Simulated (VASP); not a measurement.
# CaO (F-43m) in VASP: G0W0 quasiparticle levels with r2SCAN

Aim: the G0W0 quasiparticle levels of CaO with r2SCAN.

All numbers are computed with VASP 6.6.1; they aren't measurements. Logs are shortened: lines on timing, memory, paths and dates and some standing lists are left out, and cuts for length are marked.

### Step 1. The cell of the first run

It takes space group F-43m (No. 216, cubic). Conventional cell: a = 5.213 Å, b = 5.213 Å, c = 5.213 Å, α = 90.00°, β = 90.00°, γ = 90.00°. Within 3.0 Å of Ca (site symmetry -43m) lie 4 O at 2.26 Å. Within 3.0 Å of O (site symmetry -43m) lie 4 Ca at 2.26 Å.

### Step 2. G0W0 quasiparticle levels, r2SCAN

The input, POSCAR:

```
CaO
1.0
    0.0000000000      2.6067317366      2.6067317366
    2.6067317366      0.0000000000      2.6067317366
    2.6067317366      2.6067317366      0.0000000000
Ca O
1 1
Direct
    0.0000000000      0.0000000000      0.0000000000
    0.2500000000      0.2500000000      0.2500000000
```

The input, INCAR.step1:

```
SYSTEM = CaO
PREC = Accurate ; ENCUT = 500
EDIFF = 1E-8 ; ISMEAR = 0
SIGMA = 0.01 ; LREAL = .FALSE.
LASPH = .TRUE. ; NELM = 80
ALGO = Normal ; LWAVE = .TRUE.
LCHARG = .FALSE. ; METAGGA = R2SCAN
LMIXTAU = .TRUE.
```

The input, INCAR.step2:

```
SYSTEM = CaO
PREC = Accurate ; ENCUT = 500
EDIFF = 1E-8 ; ISMEAR = 0
SIGMA = 0.01 ; LREAL = .FALSE.
LASPH = .TRUE. ; NELM = 1
ALGO = Exact ; LWAVE = .TRUE.
LCHARG = .FALSE. ; METAGGA = R2SCAN
LMIXTAU = .TRUE. ; NBANDS = 55
LOPTICS = .TRUE. ; ISTART = 1
```

The input, INCAR.step3:

```
SYSTEM = CaO
PREC = Accurate ; ENCUT = 500
EDIFF = 1E-8 ; ISMEAR = 0
SIGMA = 0.01 ; LREAL = .FALSE.
LASPH = .TRUE. ; ALGO = EVGW0
LWAVE = .FALSE. ; LCHARG = .FALSE.
METAGGA = R2SCAN ; LMIXTAU = .TRUE.
NELMGW = 1 ; NBANDS = 55
ENCUTGW = 150.0 ; NOMEGA = 96
PRECFOCK = Fast ; ISTART = 1
NBANDSGW = 16 ; OMEGAMAX = 20
```

The input, KPOINTS:

```
regular mesh
0
G
  6 6 6
  0 0 0
```

Potentials or basis: VASP PAW PBE potentials, release 64 (Ca_sv_GW, O_GW).

Command:

```sh
$ cat potpaw_PBE.64/Ca_sv_GW/POTCAR potpaw_PBE.64/O_GW/POTCAR > POTCAR
$ cp INCAR.step1 INCAR
$ mpirun -np 1 vasp_std > vasp.out
$ cp INCAR.step2 INCAR
$ mpirun -np 1 vasp_std > vasp.out
$ cp INCAR.step3 INCAR
$ mpirun -np 1 vasp_std > vasp.out
```

OUTCAR:

```text
SYSTEM = CaO
   PREC = Accurate
   ENCUT = 500
   EDIFF = 1E-8
   ISMEAR = 0
   LREAL = .FALSE.
   LASPH = .TRUE.
   METAGGA = R2SCAN
   NELMGW = 1
   ENCUTGW = 150.0
   PRECFOCK = Fast
   ISTART = 1

 ion  position               nearest neighbor table
   1  0.000  0.000  0.000-   2 2.26   2 2.26   2 2.26   2 2.26
   2  0.250  0.250  0.250-   1 2.26   1 2.26   1 2.26   1 2.26

  LATTYP: Found a face centered cubic cell.
 ALAT       =     5.2134634732

  Lattice vectors:

 A1 = (   0.0000000000,   2.6067317366,   2.6067317366)
 A2 = (   2.6067317366,   0.0000000000,   2.6067317366)
 A3 = (   2.6067317366,   2.6067317366,   0.0000000000)

Analysis of symmetry for initial positions (statically):
=====================================================================
 Subroutine PRICEL returns:
 Original cell was already a primitive cell.

 Routine SETGRP: Setting up the symmetry group for a
 face centered cubic supercell.

 Subroutine GETGRP returns: Found 24 space group operations
 (whereof 24 operations were pure point group operations)
 out of a pool of 48 trial point group operations.

The static configuration has the point symmetry T_d .

Analysis of symmetry for dynamics (positions and initial velocities):
=====================================================================
 Subroutine PRICEL returns:
 Original cell was already a primitive cell.

 Routine SETGRP: Setting up the symmetry group for a
 face centered cubic supercell.

 Subroutine GETGRP returns: Found 24 space group operations
 (whereof 24 operations were pure point group operations)
 out of a pool of 48 trial point group operations.

The dynamic configuration has the point symmetry T_d .

 Subroutine INISYM returns: Found 24 space group operations
 (whereof 24 operations are pure point group operations),
 and found     1 'primitive' translations

----------------------------------------------------------------------------------------

                                     Primitive cell

  volume of cell :      35.4257

  direct lattice vectors                    reciprocal lattice vectors
     0.000000000  2.606731737  2.606731737    -0.191811069  0.191811069  0.191811069
     2.606731737  0.000000000  2.606731737     0.191811069 -0.191811069  0.191811069
     2.606731737  2.606731737  0.000000000     0.191811069  0.191811069 -0.191811069

  length of vectors
     3.686475375  3.686475375  3.686475375     0.332226516  0.332226516  0.332226516

  position of ions in fractional coordinates (direct lattice)
     0.000000000  0.000000000  0.000000000
     0.250000000  0.250000000  0.250000000

  ion indices of the primitive-cell ions
   primitive index   ion index
                 1           1
                 2           2

----------------------------------------------------------------------------------------

 KPOINTS: regular mesh

Automatic generation of k-mesh.
 Grid dimensions read from file:
 generate k-points for:    6    6    6

 Generating k-lattice:

  Cartesian coordinates                     Fractional coordinates (reciprocal lattice)
    -0.031968511  0.031968511  0.031968511     0.166666667  0.000000000  0.000000000
     0.031968511 -0.031968511  0.031968511     0.000000000  0.166666667  0.000000000
     0.031968511  0.031968511 -0.031968511     0.000000000  0.000000000  0.166666667

  Length of vectors
     0.055371086  0.055371086  0.055371086

  Shift w.r.t. Gamma in fractional coordinates (k-lattice)
     0.000000000  0.000000000  0.000000000

 Subroutine IBZKPT returns following result:
 ===========================================

 Found     16 irreducible k-points:

 Following reciprocal coordinates:
            Coordinates               Weight
  0.000000  0.000000  0.000000      1.000000
  0.166667  0.000000  0.000000      8.000000
  0.333333  0.000000  0.000000      8.000000
  0.500000  0.000000  0.000000      4.000000
  0.166667  0.166667  0.000000      6.000000
  0.333333  0.166667  0.000000     24.000000
[... 8 lines left out ...]
 -0.333333  0.333333  0.166667     24.000000
 -0.333333  0.500000  0.166667     12.000000
   k-points           NKPTS =     16   k-points in BZ     NKDIM =    216   number of bands    NBANDS=     55
   number of dos      NEDOS =    301   number of ions     NIONS =      2
   total plane-waves  NPLWV =  21952
   dimension x,y,z NGX =    28 NGY =   28 NGZ =   28
   dimension x,y,z NGXF=    56 NGYF=   56 NGZF=   56
   ions per type =               1   1
   NGX,Y,Z   is equivalent  to a cutoff of  12.63, 12.63, 12.63 a.u.
   NGXF,Y,Z  is equivalent  to a cutoff of  25.25, 25.25, 25.25 a.u.
 SYSTEM =  CaO
   PREC   = accura    normal or accurate (medium, high low for compatibility)
   ISTART =      1    job   : 0-new  1-cont  2-samecut
   ICHARG =      0    charge: 1-file 2-atom 10-const
   ISPIN  =      1    spin polarized calculation?
   LNONCOLLINEAR =      F non collinear calculations
   LSORBIT =      F    spin-orbit coupling
   LASPH  =      T    aspherical Exc in radial PAW
   ENCUT  =  500.0 eV  36.75 Ry    6.06 a.u.   6.72  6.72  6.72*2*pi/ulx,y,z
   NELM   =     60;   NELMIN=  2; NELMDL=  0     # of ELM steps
   EDIFF  = 0.1E-07   stopping-criterion for ELM
   LREAL  =      F    real-space projection
   EDIFFG = 0.1E-06   stopping-criterion for IOM
   NSW    =      0    number of steps for IOM
   IBRION =     -1    ionic relax: 0-MD 1-quasi-New 2-CG
   NFREE  =      0    steps in history (QN), initial steepest desc. (CG)
   ISIF   =      0    stress and relaxation
   ISYM   =      3    0-nonsym 1-usesym 2-fastsym
   POTIM  = 0.5000    time-step for ionic-motion
   TEBEG  =    0.0;   TEEND  =   0.0 temperature during run
   PSTRESS=    0.0 pullay stress
   NELECT =      16.0000    total number of electrons
   NUPDOWN=      -1.0000    fix difference up-down
   EMIN   =  10.00;   EMAX   =-10.00  energy-range for DOS
   EFERMI =   0.00;   METHOD = LEGACY
   ISMEAR =     0;   SIGMA  =   0.01  broadening in eV -4-tet -1-fermi 0-gaus
   EFERMI_NEDOS =   21; number of points for ismear=-14 and -15
   IALGO  =     38    algorithm
   IMIX   =      4    mixing-type and parameters
     AMIX     =   0.40;   BMIX     =  1.00
     AMIX_MAG =   1.60;   BMIX_MAG =  1.00
  volume/ion in A,a.u.               =      17.71       119.53
  Fermi-wavevector in a.u.,A,eV,Ry     =   1.256055  2.373599 21.465543  1.577673
  Thomas-Fermi vector in A             =   2.389781
   LORBIT       =      0    0 simple, 1 ext, 2 COOP (PROOUT), +10 PAW based schemes
   METAGGA = R2SCAN    functional components
   LHFCALC =     T    Hartree Fock is set to
   PRECFOCK=fast      Normal, Fast or Accurate (Low or Medium for compatibility)
   ENCUT4O =  -1.0   cutoff for four orbital integrals eV
   NKREDX  =     1    reduce k-point grid by
   NKREDY  =     1    reduce k-point grid by
   NKREDZ  =     1    reduce k-point grid by
   AEXX    =    1.0000 exact exchange contribution
   HFSCREEN=    0.0000 screening length (either q_TF or 0.3 A-1)
   HFSCREENC=   0.0000 screening length for correlation (either q_TF or 0.3 A-1)
   ENCUTFOCK=  -1.0 apply spherical cutoff to Coloumb kernel
   IVDW    =     0    specifies the selected vdW correction
   LEPSILON=     F    determine dielectric tensor
   LRPA    =     F    only Hartree local field effects (RPA)
   LRPAFORCE           =     F    calculate RPA forces
   ENCUTGW             = 150.0    cutoff for response function in eV
   ENCUTGWSOFT         = 120.0    soft cutoff for Coulomb kernel in GW response function in eV
   ENCUTLF             =  -1.0    cutoff for local field effects
   NELMGW              =     1    number of iterations in solving QP/BSE equation
   NELMHF              =     1    number of iterations in the inner HF iteration
   NKREDLFX            =     1    NKREDLFY  =   1   NKREDLFZ  =   1
 non-spin polarized calculation
 Gauss-broadening in eV      SIGMA  =   0.01
  energy-cutoff  :      500.00
  volume of cell :       35.43
 maximum number of plane-waves:       934
  NGX = 16; NGY = 16; NGZ = 16
   NGX = 13   NGY = 13   NGZ = 13
 maximum number of plane-waves:       169

 QP shifts <psi_nk| G(iteration)W_0 |psi_nk>: iteration 1
 for sc-GW calculations column KS-energies equals QP-energies in previous step
 and V_xc(KS)=  KS-energies - (<T + V_ion + V_H > + <T+V_H+V_ion>^1  + <V_x>^1)

 k-point   1 :       0.0000    0.0000    0.0000
  band No.  KS-energies  QP-energies   sigma(KS)   V_xc(KS)     V^pw_x(r,r')   Z            occupation Imag(sigma)

      1     -36.6510     -37.3031     -23.3286     -22.2849     -34.4658       0.6248       2.0000       0.7140
      2     -16.7090     -18.6228     -23.2814     -20.7714     -28.0155       0.7624       2.0000       0.1743
      3     -16.7090     -18.6228     -23.2814     -20.7714     -28.0155       0.7624       2.0000       0.1743
      4     -16.7090     -18.6228     -23.2814     -20.7714     -28.0155       0.7624       2.0000       0.1743
      5     -13.8362     -14.5210     -22.1088     -21.0477     -31.0205       0.6453       2.0000       0.6485
      6       1.2982       0.8179     -18.8891     -18.2371     -23.1476       0.7367       2.0000       0.0817
[... 8 lines left out ...]
     15      19.2969      19.9673      -7.1342      -7.9400      -2.8896       0.8320       0.0000      -0.4656
     16      19.2969      19.9673      -7.1342      -7.9400      -2.8896       0.8320       0.0000      -0.4656

 k-point   2 :       0.1667    0.0000    0.0000
  band No.  KS-energies  QP-energies   sigma(KS)   V_xc(KS)     V^pw_x(r,r')   Z            occupation Imag(sigma)

      1     -36.6399     -37.2879     -23.3313     -22.2970     -34.4742       0.6265       2.0000       0.7120
      2     -16.9384     -18.7017     -22.9399     -20.5581     -28.0790       0.7403       2.0000       0.2281
      3     -16.7230     -18.6392     -23.2690     -20.7562     -28.0081       0.7626       2.0000       0.1800
      4     -16.7230     -18.6392     -23.2690     -20.7562     -28.0081       0.7626       2.0000       0.1800
      5     -13.6156     -14.3776     -22.4356     -21.2711     -30.9695       0.6544       2.0000       0.6116
      6       1.0524       0.4520     -18.0242     -17.2145     -22.1036       0.7416       2.0000       0.0829
[... 8 lines left out ...]
     15      16.8054      17.5797      -7.1232      -8.0484      -2.9653       0.8369       0.0000      -0.3770
     16      19.7059      20.4733      -7.3359      -8.2656      -3.0265       0.8255       0.0000      -0.4805

 k-point   3 :       0.3333    0.0000    0.0000
  band No.  KS-energies  QP-energies   sigma(KS)   V_xc(KS)     V^pw_x(r,r')   Z            occupation Imag(sigma)

      1     -36.6171     -37.2571     -23.3369     -22.3209     -34.4906       0.6299       2.0000       0.7078
      2     -17.3171     -18.8910     -22.4765     -20.2573     -28.1224       0.7092       2.0000       0.2956
      3     -16.7499     -18.6728     -23.2441     -20.7257     -27.9926       0.7635       2.0000       0.1913
      4     -16.7499     -18.6728     -23.2441     -20.7257     -27.9926       0.7635       2.0000       0.1913
      5     -13.2650     -14.1224     -22.8406     -21.5601     -30.9264       0.6695       2.0000       0.5805
      6       0.8885       0.1537     -17.5907     -16.5988     -21.6323       0.7408       2.0000       0.0847
[... 234 lines left out ...]
      1     -36.5945     -37.2265     -23.3427     -22.3449     -34.5073       0.6333       2.0000       0.7040
      2     -17.4864     -18.9011     -22.2939     -20.2345     -28.3026       0.6869       2.0000       0.3142
      3     -16.9186     -18.8645     -23.0328     -20.4896     -27.8258       0.7651       2.0000       0.2304
      4     -16.8182     -18.7522     -23.1723     -20.6389     -27.9424       0.7634       2.0000       0.2175
      5     -12.9436     -13.8761     -23.1884     -21.8300     -30.9286       0.6865       2.0000       0.5553
      6       1.1001       0.4078     -18.0876     -17.1574     -22.2147       0.7442       2.0000       0.0818
[... 8 lines left out ...]
     15      15.2591      17.4441     -11.6098     -14.2554      -7.0705       0.8259       0.0000      -0.2856
     16      17.2360      18.8274      -9.9344     -11.9731      -5.3188       0.7806       0.0000      -0.3829

 k-point  16 :      -0.3333    0.5000    0.1667
  band No.  KS-energies  QP-energies   sigma(KS)   V_xc(KS)     V^pw_x(r,r')   Z            occupation Imag(sigma)

      1     -36.5908     -37.2220     -23.3439     -22.3487     -34.5100       0.6343       2.0000       0.7032
      2     -17.5248     -18.9108     -22.2468     -20.2135     -28.3071       0.6816       2.0000       0.3134
      3     -16.9062     -18.8515     -23.0532     -20.5115     -27.8429       0.7653       2.0000       0.2291
      4     -16.8517     -18.7962     -23.1368     -20.5944     -27.9164       0.7648       2.0000       0.2313
      5     -12.8964     -13.8367     -23.2307     -21.8641     -30.9271       0.6881       2.0000       0.5518
      6       0.8361       0.1286     -17.7276     -16.7700     -21.8577       0.7389       2.0000       0.0870
[... 8 lines left out ...]
     15      16.0643      17.8949     -10.4451     -12.7618      -5.7256       0.7902       0.0000      -0.3465
     16      16.7907      17.7447      -9.3957     -10.5737      -4.9346       0.8098       0.0000      -0.4040
```

It took 5.9 min on 1 thread of AMD EPYC 9R45 (Zen 5), shared host; peak memory 0.46 GiB.

Results:

```
Quasiparticle gap                                   : 4.79 eV
Least direct quasiparticle gap                      : 5.38 eV
Band gap of the starting levels on the mesh         : 3.77 eV
Least direct gap of the starting levels on the mesh : 4.38 eV
```

Caveat: bands, screening cutoff and mesh are small and nothing is extrapolated, so the quasiparticle values aren't converged; the structure was generated, so it needn't be the stable form of CaO.
